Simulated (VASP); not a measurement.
Set up this calculation in VASP 6.6.1, as the native input.

- Task: single point
- Functional: PBEsol
- Potentials or basis: VASP PAW PBE potentials, release 64 (Co, Si)
- Cutoff: 520 eV
- k mesh: 9 × 9 × 12
- Occupations: gaussian, width 0.1 eV
- Spin: no spin polarisation
- Dipole correction: no
- Further INCAR settings: ALGO = Normal; EDIFF = 1e-06; NBANDS = 16; ISYM = 0

The structure of CoSi2 lies in POSCAR:

```
CoSi2
1.0
    3.8330589177      0.0000000000      0.0000000000
   -1.9165294588      3.3195263969      0.0000000000
    1.9165294588      1.1065087990      2.9938213399
Co Si
1 2
Direct
    0.0000000000      0.0000000000      0.0000000000
    0.5000000000      0.7500000000      0.7500000000
    0.5000000000      0.2500000000      0.2500000000
```

One way to write it, as run:

INCAR

```
PREC = Accurate ; ENCUT = 520
EDIFF = 1E-6 ; ISMEAR = 0
SIGMA = 0.1 ; LREAL = F
LASPH = T ; NELM = 80
ALGO = Normal ; ISIF = 2
LWAVE = F ; LCHARG = F
GGA = PS ; NBANDS = 16
ISYM = 0
```

KPOINTS

```
regular mesh
0
Gamma
  9 9 12
```

Potentials or basis: VASP PAW PBE potentials, release 64 (Co, Si).

Run with:

```sh
$ cat potpaw_PBE.64/Co/POTCAR potpaw_PBE.64/Si/POTCAR > POTCAR
$ mpirun -np 1 vasp_std > vasp.out
```

Results of the run:

```
Pressure               : -2.6 GPa
Largest force          : 0.462 eV/Å
Band gap on the k mesh : zero (an odd number of electrons rules out a gap without spin polarisation)
```

Caveat: the stress differs along the axes, from -7 to 7 GPa; the PAW data sets were made with another functional, which shifts forces and pressure a little; the run has no spin polarisation.

Run time: 7.4 min on 1 thread of Intel Xeon 8259CL (shared host), peak memory 0.4 GiB.
